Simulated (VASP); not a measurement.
# CsPbCl3 (Pm-3m) in VASP: a series of runs, part 3 of 3

VASP 6.6.1. Earlier steps stand in the parts before.

## 6. Relaxation of cell and atoms, PBE, target pressure 10 GPa, at which the enthalpy is minimised

INCAR

```
PREC     = Accurate       # precision mode
ENCUT    = 600            # plane-wave cutoff, eV
EDIFF    = 1E-6           # SCF threshold, eV
ISMEAR   = 0              # smearing method
SIGMA    = 0.01           # smearing width, eV
LREAL    = False          # projectors in reciprocal space
LASPH    = True           # aspherical terms in the spheres
NELM     = 80             # most SCF steps
ALGO     = Normal         # electronic algorithm
ISIF     = 3              # what is computed and relaxed
LWAVE    = False          # write WAVECAR
LCHARG   = False          # write CHGCAR
GGA      = PE             # functional
IBRION   = 2              # ionic algorithm
NSW      = 80             # ionic steps
EDIFFG   = -0.01          # ionic threshold
PSTRESS  = 100.0
```

KPOINTS

```
regular mesh
0
Gamma
  4 4 4
```

POSCAR

```
CsPbCl3
1.0
    5.6050000000      0.0000000000      0.0000000000
    0.0000000000      5.6050000000      0.0000000000
    0.0000000000      0.0000000000      5.6050000000
Cs Pb Cl
1 1 3
Direct
    0.0000000000      0.0000000000      0.0000000000
    0.5000000000      0.5000000000      0.5000000000
    0.5000000000      0.5000000000      0.0000000000
    0.0000000000      0.5000000000      0.5000000000
    0.5000000000      0.0000000000      0.5000000000
```

Potentials or basis: VASP PAW PBE potentials, release 64 (Cs_sv, Pb_d, Cl).

Run with:

```console
$ cat potpaw_PBE.64/Cs_sv/POTCAR potpaw_PBE.64/Pb_d/POTCAR potpaw_PBE.64/Cl/POTCAR > POTCAR
$ mpirun -np 1 vasp_std > vasp.out
```

OUTCAR:

```text
PREC = Accurate
   ENCUT = 600
   EDIFF = 1E-6
   ISMEAR = 0
   LREAL = False
   LASPH = True
   NELM = 80
   ISIF = 3
   GGA = PE
   IBRION = 2
   NSW = 80
   EDIFFG = -0.01
   PSTRESS = 100.0

 ion  position               nearest neighbor table
   1  0.000  0.000  0.000-
   2  0.500  0.500  0.500-   3 2.80   4 2.80   5 2.80   3 2.80   5 2.80   4 2.80
   3  0.500  0.500  0.000-   2 2.80   2 2.80
   4  0.000  0.500  0.500-   2 2.80   2 2.80
   5  0.500  0.000  0.500-   2 2.80   2 2.80

  LATTYP: Found a simple cubic cell.
 ALAT       =     5.6050000000

  Lattice vectors:

 A1 = (   5.6050000000,   0.0000000000,   0.0000000000)
 A2 = (   0.0000000000,   5.6050000000,   0.0000000000)
 A3 = (   0.0000000000,   0.0000000000,   5.6050000000)

Analysis of symmetry for initial positions (statically):
=====================================================================
 Subroutine PRICEL returns:
 Original cell was already a primitive cell.

 Routine SETGRP: Setting up the symmetry group for a
 simple cubic supercell.

 Subroutine GETGRP returns: Found 48 space group operations
 (whereof 48 operations were pure point group operations)
 out of a pool of 48 trial point group operations.

[... 139 lines left out ...]
  energy-cutoff  :      600.00
  volume of cell :      176.09
 maximum number of plane-waves:      5910
 NGX is ok and might be reduce to    48

--------------------------------------- Ionic step        1  -------------------------------------------

 number of electron      43.9999992 magnetization

 Free energy of the ion-electron system (eV)
  ---------------------------------------------------
  ext. energy  EPLUGINS =         0.00000000
  ---------------------------------------------------
  free energy    TOTEN  =       -17.47917908 eV

  energy without entropy =      -17.47917908  energy(sigma->0) =      -17.47917908

------------------------ aborting loop because EDIFF is reached ----------------------------------------

  FORCE on cell =-STRESS in cart. coord.  units (eV):
  Direction    XX          YY          ZZ          XY          YZ          ZX
  --------------------------------------------------------------------------------------
  -------------------------------------------------------------------------------------
  Total        2.0314322      2.0314322      2.0314322      0.0000000     -0.0000000      0.0000000
  in kB       18.4835784     18.4835784     18.4835784      0.0000000     -0.0000000      0.0000000
  external PRESSURE =     -81.5164216 kB  Pullay stress =     100.0000000 kB
[... 69 lines left out ...]
--------------------------------------- Ionic step        3  -------------------------------------------

 number of electron      43.9999995 magnetization

 Free energy of the ion-electron system (eV)
  ---------------------------------------------------
  ext. energy  EPLUGINS =         0.00000000
  ---------------------------------------------------
  free energy    TOTEN  =       -16.51680293 eV

  energy without entropy =      -16.51680293  energy(sigma->0) =      -16.51680293

 E-fermi :   4.5752     XC(G=0):  -8.6282

 val. band max:        4.4903890205   @ k =   0.5000   0.5000   0.5000
 cond. band min:       5.3984483291   @ k =   0.5000   0.5000   0.5000
 fundamental gap:      0.9080593086
 Fermi energy:         4.5751806944

 k-point     1 :       0.0000    0.0000    0.0000
  band No.  band energies     occupation
      1     -18.1113      2.00000
      2     -13.7021      2.00000
      3     -13.7021      2.00000
      4     -13.0476      2.00000
      5     -13.0476      2.00000
      6     -13.0476      2.00000
[... 315 lines left out ...]
  energy  without entropy=      -16.5168029284  energy(sigma->0) =      -16.51680293

  enthalpy is  TOTEN    =        -7.3425016629 eV   P V=        9.1743012654

 reached required accuracy - stopping structural energy minimisation
```

OSZICAR:

```text
N       E                     dE             d eps       ncg     rms          rms(c)
DAV:   1     0.454545589803E+03    0.45455E+03   -0.20982E+04   520   0.172E+03
DAV:   2     0.416505275053E+02   -0.41290E+03   -0.40130E+03   636   0.375E+02
DAV:   3    -0.155356645790E+02   -0.57186E+02   -0.56524E+02   652   0.145E+02
[... 30 lines left out ...]
DAV:   7    -0.165167958923E+02   -0.34305E-05   -0.15781E-04   710   0.102E-01    0.107E-02
DAV:   8    -0.165167990462E+02   -0.31539E-05   -0.11872E-05   706   0.488E-02    0.508E-03
DAV:   9    -0.165168019425E+02   -0.28963E-05   -0.26693E-06   536   0.139E-02    0.252E-03
DAV:  10    -0.165168030968E+02   -0.11543E-05   -0.85859E-07   384   0.161E-02    0.164E-03
DAV:  11    -0.165168029284E+02    0.16841E-06   -0.20411E-07   296   0.685E-03
   3 F= -.73425017E+01 E0= -.73425017E+01  d E =-.853793E+00
```

CONTCAR:

```text
CsPbCl3
   1.00000000000000
     5.2774953573127652    0.0000000000000000    0.0000000000000000
     0.0000000000000000    5.2774953573127652    0.0000000000000000
     0.0000000000000000   -0.0000000000000000    5.2774953573127652
  Cs              Pb              Cl
     1     1     3
Direct
     0.0000000000000000    0.0000000000000000    0.0000000000000000
     0.5000000000000000    0.5000000000000000    0.5000000000000000
     0.5000000000000000    0.5000000000000000    0.0000000000000000
     0.0000000000000000    0.5000000000000000    0.5000000000000000
     0.5000000000000000    0.0000000000000000    0.5000000000000000

  0.00000000E+00  0.00000000E+00  0.00000000E+00
  0.00000000E+00  0.00000000E+00  0.00000000E+00
  0.00000000E+00  0.00000000E+00  0.00000000E+00
  0.00000000E+00  0.00000000E+00  0.00000000E+00
  0.00000000E+00  0.00000000E+00  0.00000000E+00
```

Run time: 2.3 min. Hardware: 1 thread of Intel Xeon Platinum 8488C (Sapphire Rapids), shared host; peak memory 0.36 GiB.

What came out:

| Quantity | Value |
| --- | --- |
| Free energy | -16.5168 eV |
| Relaxed volume | 29.40 Å³/atom |
| Relaxed cell | a = 5.277 Å, b = 5.277 Å, c = 5.277 Å, α = 90.00°, β = 90.00°, γ = 90.00° |
| Space group after relaxing (to 0.1 Å) | Pm-3m (No. 221) |
| Energy change on relaxing (the run minimises the enthalpy) | +192.5 meV/atom |
| Ionic steps | 3 |
| Pressure after relaxing | 10.0 GPa |
| Band gap on the k mesh | 0.91 eV |

Step by step:
```
step  energy change (eV)  largest force (eV/Å)  pressure (GPa)  volume (Å³)
   1              0.0000                0.0000            1.85       176.09
   2              2.0012                0.0000           16.67       134.26
   3              0.9624                0.0000            9.95       146.99
```

Final structure:
```cif
data_structure
_symmetry_space_group_name_H-M 'P 1'
_symmetry_Int_Tables_number 1
_cell_length_a 5.2775
_cell_length_b 5.2775
_cell_length_c 5.2775
_cell_angle_alpha 90.000
_cell_angle_beta 90.000
_cell_angle_gamma 90.000
_cell_volume 146.99
loop_
_atom_site_label
_atom_site_type_symbol
_atom_site_fract_x
_atom_site_fract_y
_atom_site_fract_z
_atom_site_occupancy
Cs1 Cs 0.00000 0.00000 0.00000 1
Pb1 Pb 0.50000 0.50000 0.50000 1
Cl1 Cl 0.50000 0.50000 0.00000 1
Cl2 Cl 0.00000 0.50000 0.50000 1
Cl3 Cl 0.50000 0.00000 0.50000 1
```

Caveat: the cell is relaxed towards a set pressure, so the run minimises the enthalpy, not the energy; the volume moved by over 15 % at a fixed basis, so the end points are rough; spin-orbit coupling is left out, which moves the levels of the heavy elements. As with any semilocal functional, this PBE gap is likely too small.

## 7. Summary

| cell | gap on the mesh (eV) | pressure (GPa) |
| --- | --- | --- |
| relaxed to -2 GPa | 2.55 | -2.0 |
| relaxed | 2.22 | 0.0 |
| relaxed to 2 GPa | 1.91 | 2.0 |
| relaxed to 5 GPa | 1.50 | 5.0 |
| relaxed to 10 GPa | 0.91 | 10.0 |

Alike in all rows: task relaxation of cell and atoms; level PBE; potentials or basis VASP PAW PBE potentials, release 64 (Cs_sv, Pb_d, Cl); no spin polarisation; k mesh 4 × 4 × 4; cutoff (eV) 600; smearing gaussian 0.01 eV.

Caveats: spin-orbit coupling is left out, which moves the levels of the heavy elements; the cell is relaxed towards a set pressure, so the run minimises the enthalpy, not the energy (at least some runs); the volume moved by over 15 % at a fixed basis, so the end points are rough (at least some runs).

Total energies depend on the potentials used, so only differences within one code and one set of settings carry meaning.
